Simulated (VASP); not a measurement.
# N (P2_13) in VASP: a series of runs, part 2 of 2

VASP 6.6.1. The steps go on from the part before.

### 4 Single point, PBEsol (25.07 Å³/atom)

This run uses another cell than the first one, of 25.07 Å³/atom.

Contents of INCAR:

```
SYSTEM = N
ALGO = Normal
EDIFF = 1E-6
ENCUT = 520
GGA = PS
ISIF = 2
ISMEAR = -1
LASPH = .True.
LCHARG = .True.
LELF = .True.
LREAL = .False.
LVHAR = .True.
LWAVE = .False.
NBANDS = 30
NELM = 60
PREC = Accurate
SIGMA = 0.05
```

Contents of KPOINTS:

```
k-points
0
Gamma
  5 5 5
  0 0 0
```

Contents of POSCAR:

```
N
1.0
    5.8536134498      0.0000000000      0.0000000000
    0.0000000000      5.8536134498      0.0000000000
    0.0000000000      0.0000000000      5.8536134498
N
8
Direct
    0.0458611400      0.4541388600      0.5458611400
    0.4541388600      0.5458611400      0.0458611400
    0.5458611400      0.0458611400      0.4541388600
    0.9541388600      0.9541388600      0.9541388600
    0.9360985600      0.5639014400      0.4360985600
    0.5639014400      0.4360985600      0.9360985600
    0.4360985600      0.9360985600      0.5639014400
    0.0639014400      0.0639014400      0.0639014400
```

The run is started by

```sh
$ cat potpaw_PBE.64/N/POTCAR > POTCAR
$ mpirun -np 1 vasp_std > vasp.out
```

Run time: 46 s. Hardware: 1 thread of AMD EPYC 9R45 (Zen 5), shared host; peak memory 0.29 GiB.

It converged, with:

| Item | Value |
| --- | --- |
| Free energy | -68.3099 eV |
| Pressure | -0.3 GPa |
| Largest force | 0.244 eV/Å |
| Band gap on the k mesh | 7.34 eV (least direct gap 7.36 eV) |

Forces in eV/Å, atoms in the order of the input:
```
N   -0.135  0.135 -0.135
N    0.135 -0.135 -0.135
N   -0.135 -0.135  0.135
N    0.135  0.135  0.135
N    0.141 -0.141  0.141
N   -0.141  0.141  0.141
N    0.141  0.141 -0.141
N   -0.141 -0.141 -0.141
```

Levels at points of the mesh, in eV from the valence-band top:
| k point | band 16 | band 17 | band 18 | band 19 | band 20 | band 21 | band 22 | band 23 | band 24 | band 25 |
| --- | --- | --- | --- | --- | --- | --- | --- | --- | --- | --- |
| (0.00, 0.00, 0.00) | -1.40 | -0.72 | -0.02 | -0.02 | -0.02 | 7.34 | 7.34 | 7.34 | 8.02 | 8.02 |

Caveat: the standard files for N, O and F lose accuracy on very short bonds; this functional lacks dispersion, which holds the molecules together, so the pressure and a relaxed volume are unreliable; the PAW data sets were made with another functional, which shifts forces and pressure a little; an odd mesh through Γ misses points on the zone boundary, where band edges can lie.

### 5 Single point, PBEsol (25.56 Å³/atom)

This run uses another cell than the first one, of 25.56 Å³/atom.

Contents of INCAR:

```
  ALGO = Normal
  EDIFF = 1E-7
  ENCUT = 520
  GGA = PS
  ISIF = 2
  ISMEAR = -1
  LASPH = True
  LCHARG = True
  LELF = True
  LREAL = False
  LVHAR = True
  LWAVE = False
  NBANDS = 30
  NELM = 80
  PREC = Accurate
  SIGMA = 0.05
```

Contents of KPOINTS:

```
k-points
0
Gamma
  5 5 5
```

Edit POSCAR of step 4 so:

```diff
@@ -2,5 +2,5 @@
 1.0
-    5.8536134498      0.0000000000      0.0000000000
-    0.0000000000      5.8536134498      0.0000000000
-    0.0000000000      0.0000000000      5.8536134498
+    5.8916249918      0.0000000000      0.0000000000
+    0.0000000000      5.8916249918      0.0000000000
+    0.0000000000      0.0000000000      5.8916249918
 N
```

The run is started by

```sh
$ cat potpaw_PBE.64/N/POTCAR > POTCAR
$ mpirun -np 1 vasp_std > vasp.out
```

It took 49 s on 1 thread of AMD EPYC 9R45 (Zen 5), shared host; peak memory 0.29 GiB.

It converged, with:

* Free energy: -68.2909 eV
* Pressure: -1.6 GPa
* Largest force: 1.304 eV/Å
* Band gap on the k mesh: 7.29 eV (least direct gap 7.30 eV)

Forces in eV/Å, atoms in the order of the input:
```
N   -0.747  0.747 -0.747
N    0.747 -0.747 -0.747
N   -0.747 -0.747  0.747
N    0.747  0.747  0.747
N    0.753 -0.753  0.753
N   -0.753  0.753  0.753
N    0.753  0.753 -0.753
N   -0.753 -0.753 -0.753
```

Levels at points of the mesh, in eV from the valence-band top:
```tsv
k point	band 16	band 17	band 18	band 19	band 20	band 21	band 22	band 23	band 24	band 25
(0.00, 0.00, 0.00)	-1.34	-0.69	-0.01	-0.01	-0.01	7.29	7.29	7.29	7.94	7.94
```

Caveat: the standard files for N, O and F lose accuracy on very short bonds; this functional lacks dispersion, which holds the molecules together, so the pressure and a relaxed volume are unreliable; the PAW data sets were made with another functional, which shifts forces and pressure a little; an odd mesh through Γ misses points on the zone boundary, where band edges can lie.

### 6 Single point, PBEsol (26.05 Å³/atom)

This run uses another cell than the first one, of 26.05 Å³/atom.

Contents of INCAR:

```
SYSTEM = N
ALGO = Normal
EDIFF = 1E-7
ENCUT = 520
GGA = PS
ISIF = 2
ISMEAR = -1
LASPH = .TRUE.
LCHARG = .TRUE.
LELF = .TRUE.
LREAL = .FALSE.
LVHAR = .TRUE.
LWAVE = .FALSE.
NBANDS = 30
NELM = 80
PREC = Accurate
SIGMA = 0.05
```

Contents of KPOINTS:

```
k-points
0
G
  5 5 5
  0 0 0
```

Edit POSCAR of step 5 so:

```diff
@@ -2,5 +2,5 @@
 1.0
-    5.8916249918      0.0000000000      0.0000000000
-    0.0000000000      5.8916249918      0.0000000000
-    0.0000000000      0.0000000000      5.8916249918
+    5.9291522774      0.0000000000      0.0000000000
+    0.0000000000      5.9291522774      0.0000000000
+    0.0000000000      0.0000000000      5.9291522774
 N
```

Potentials or basis: VASP PAW PBE potentials, release 64 (N).

The run is started by

```sh
$ cat potpaw_PBE.64/N/POTCAR > POTCAR
$ mpirun -np 1 vasp_std > vasp.out
```

Run time: 50 s. Hardware: 1 thread of AMD EPYC 9R45 (Zen 5), shared host; peak memory 0.29 GiB.

Results (log left out):

| Property | Result |
| --- | --- |
| Free energy | -68.2426 eV |
| Pressure | -2.7 GPa |
| Largest force | 2.293 eV/Å |
| Band gap on the k mesh | 7.23 eV (least direct gap 7.25 eV) |

Forces in eV/Å, atoms in the order of the input:
```
N   -1.318  1.318 -1.318
N    1.318 -1.318 -1.318
N   -1.318 -1.318  1.318
N    1.318  1.318  1.318
N    1.324 -1.324  1.324
N   -1.324  1.324  1.324
N    1.324  1.324 -1.324
N   -1.324 -1.324 -1.324
```

Levels at points of the mesh, in eV from the valence-band top:
| k point | band 17 | band 18 | band 19 | band 20 | band 21 | band 22 | band 23 | band 24 |
| --- | --- | --- | --- | --- | --- | --- | --- | --- |
| (0.00, 0.00, 0.00) | -0.65 | -0.01 | -0.01 | -0.01 | 7.23 | 7.23 | 7.23 | 7.85 |

Caveat: the standard files for N, O and F lose accuracy on very short bonds; this functional lacks dispersion, which holds the molecules together, so the pressure and a relaxed volume are unreliable; the PAW data sets were made with another functional, which shifts forces and pressure a little; an odd mesh through Γ misses points on the zone boundary, where band edges can lie.

### 7 Overview

| cell | gap on the mesh (eV) | pressure (GPa) | largest force (eV/Å) |
| --- | --- | --- | --- |
| a = 5.737 Å, 8 atoms | 7.50 | 4.2 | 3.43 |
| a = 5.776 Å, 8 atoms | 7.45 | 2.6 | 2.12 |
| a = 5.854 Å, 8 atoms | 7.34 | -0.3 | 0.24 |
| a = 5.892 Å, 8 atoms | 7.29 | -1.6 | 1.30 |
| a = 5.929 Å, 8 atoms | 7.23 | -2.7 | 2.29 |

Alike in all rows: task single point; level PBEsol; potentials or basis VASP PAW PBE potentials, release 64 (N); no spin polarisation; k mesh 5 × 5 × 5; cutoff (eV) 520; smearing fermi-dirac 0.05 eV.

Caveats: the standard files for N, O and F lose accuracy on very short bonds; this functional lacks dispersion, which holds the molecules together, so the pressure and a relaxed volume are unreliable; the PAW data sets were made with another functional, which shifts forces and pressure a little; an odd mesh through Γ misses points on the zone boundary, where band edges can lie; the cell stands under pressure (at least some runs).

Total energies depend on the potentials used, so only differences within one code and one set of settings carry meaning.
